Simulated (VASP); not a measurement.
Here is a VASP 6.6.1 calculation.

The input INCAR:

```
  PREC = Accurate
  ENCUT = 520
  EDIFF = 1E-6
  ISMEAR = -1
  SIGMA = 0.05
  LREAL = F
  LASPH = T
  NELM = 60
  ALGO = Fast
  ISIF = 2
  LWAVE = F
  LCHARG = T
  GGA = PE
  LELF = T
  LVHAR = T
  NBANDS = 14
```

Contents of KPOINTS:

```
Automatic mesh
0
Gamma
  9 9 9
```

The input POSCAR:

```
AlCd
1.0
    1.8946941800      1.0939021900      3.1443819500
   -1.8946941800      1.0939021900      3.1443819500
    0.0000000000     -2.1878043900      3.1443819500
Al Cd
1 1
Direct
    0.5098970000      0.5020040000      0.5010690000
    0.0155230000     -0.0177400000      0.0071220000
```

Potentials or basis: VASP PAW PBE potentials, release 64 (Al, Cd).

Launch:

```sh
$ cat potpaw_PBE.64/Al/POTCAR potpaw_PBE.64/Cd/POTCAR > POTCAR
$ mpirun -np 1 vasp_std > vasp.out
```

**Question.** Estimate the largest force.

**Answer.** 0.303 eV/Å.

**Question.** Estimate the pressure.

**Answer.** 11.2 GPa.

**Question.** What does it give for the band gap on the k mesh?

**Answer.** Zero (an odd number of electrons rules out a gap without spin polarisation).

Stress tensor (GPa, compression positive):
```
11.22  0.09  0.03
 0.09 11.32 -0.01
 0.03 -0.01 11.10
```

Caveat: the cell differs from its parent crystal (atoms moved at random); the cell stands under pressure.

Time and hardware: the PBE single point behind this (2 atoms in its input) took 2.5 min on one MPI rank of Intel Xeon Platinum 8488C (Sapphire Rapids). The host was shared, so the time is rough.
